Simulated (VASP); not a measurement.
A run of VASP 6.6.1 is set up as follows.

The input INCAR:

```
SYSTEM = ScAl2
ALGO = Fast
EDIFF = 1E-7
ENCUT = 520
GGA = PE
ISIF = 2
ISMEAR = 0
LASPH = .TRUE.
LCHARG = .FALSE.
LREAL = .FALSE.
LWAVE = .FALSE.
NBANDS = 26
NELM = 80
PREC = Accurate
SIGMA = 0.1
```

The input KPOINTS:

```
k-points
0
G
  6 6 2
  0 0 0
```

The input POSCAR:

```
ScAl2
1.0
    2.8924682500      0.0000000000      0.0000000000
   -1.4462341300      2.5049509900      0.0000000000
    0.0000000000      0.0000000000     13.7173929000
Sc Al
2 4
Direct
    0.6666666700      0.3333333300      0.8333333300
    0.6666666700      0.3333333300      0.1666666700
    0.3333333300      0.6666666700      0.6666666700
    0.3333333300      0.6666666700      0.0000000000
    0.3333333300      0.6666666700      0.3333333300
    0.6666666700      0.3333333300      0.5000000000
```

Potentials or basis: VASP PAW PBE potentials, release 64 (Sc_sv, Al).

The run is started by

```bash
$ cat potpaw_PBE.64/Sc_sv/POTCAR potpaw_PBE.64/Al/POTCAR > POTCAR
$ mpirun -np 1 vasp_std > vasp.out
```

What does it give for the band gap on the k mesh?

Zero (bands 17 and 18 overlap by 2.51 eV).

What does it give for the pressure?

13.6 GPa.

Estimate the largest force.

0.607 eV/Å.

Stress tensor (GPa, compression positive):
```
12.90  0.00  0.00
 0.00 12.90  0.00
 0.00  0.00 15.15
```

Caveat: the k points lie up to 0.42 Å⁻¹ apart, too coarse for converged energies and pressures of a metal.

Time and hardware: the PBE single point behind this (6 atoms in its input) took 1.8 min (wall time) on one MPI rank of Intel Xeon 8259CL. The host was shared with other jobs.
